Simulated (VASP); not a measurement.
Here is a VASP 6.6.1 calculation.

INCAR

```
SYSTEM = DyAgH2
PREC     = Accurate       ! precision mode
ENCUT    = 500            ! plane-wave cutoff, eV
EDIFF    = 1E-6           ! SCF threshold, eV
ISMEAR   = 0              ! smearing method
SIGMA    = 0.2            ! smearing width, eV
LREAL    = .False.        ! projectors in reciprocal space
LASPH    = .True.         ! aspherical terms in the spheres
NELM     = 200            ! most SCF steps
ALGO     = Normal         ! electronic algorithm
ISIF     = 2              ! what is computed and relaxed
LWAVE    = .False.        ! write WAVECAR
LCHARG   = .True.         ! write CHGCAR
GGA      = PE             ! functional
LELF     = .True.         ! ELF
LVHAR    = .True.       
NBANDS   = 19             ! bands
GGA_COMPAT= .False.      
LMAXMIX  = 6              ! l up to which the mixer works
```

The input KPOINTS:

```
regular mesh
0
Gamma
  5 5 5
  0 0 0
```

Contents of POSCAR:

```
DyAgH2
1.0
    4.1288683771      0.0000000000      0.0000000000
    0.0000000000      4.1288683771      0.0000000000
    0.0000000000      0.0000000000      3.2167668734
Dy Ag H
1 1 2
Direct
    0.0000000000      0.0000000000      0.0000000000
    0.5000000000      0.5000000000      0.0000000000
    0.5000000000      0.0000000000      0.5000000000
    0.0000000000      0.5000000000      0.5000000000
```

Potentials or basis: VASP PAW PBE potentials, release 64 (Dy_3, Ag, H), 4f in core.

Command:

```console
$ cat potpaw_PBE.64/Dy_3/POTCAR potpaw_PBE.64/Ag/POTCAR potpaw_PBE.64/H/POTCAR > POTCAR
$ mpirun -np 1 vasp_std > vasp.out
```

Task: Estimate the pressure.

Result: -0.1 GPa.

Task: Predict the band gap on the k mesh.

Result: Zero (bands 11 and 12 overlap by 1.40 eV).

Stress tensor (GPa, compression positive):
```
-0.17  0.00  0.00
 0.00 -0.17  0.00
 0.00  0.00 -0.07
```

Caveat: the k points lie up to 0.39 Å⁻¹ apart, too coarse for converged energies and pressures of a metal; spin-orbit coupling is left out, which moves the levels of the heavy elements; the 4f electrons are frozen in the core, so they carry no moment and show no levels. Spin polarisation is off, so any magnetic state and its effect on volume and gap are missing.

The PBE single point behind this (4 atoms in its input) took 24 s of wall time on one MPI rank of Intel Xeon 8259CL. The host was shared with other jobs.
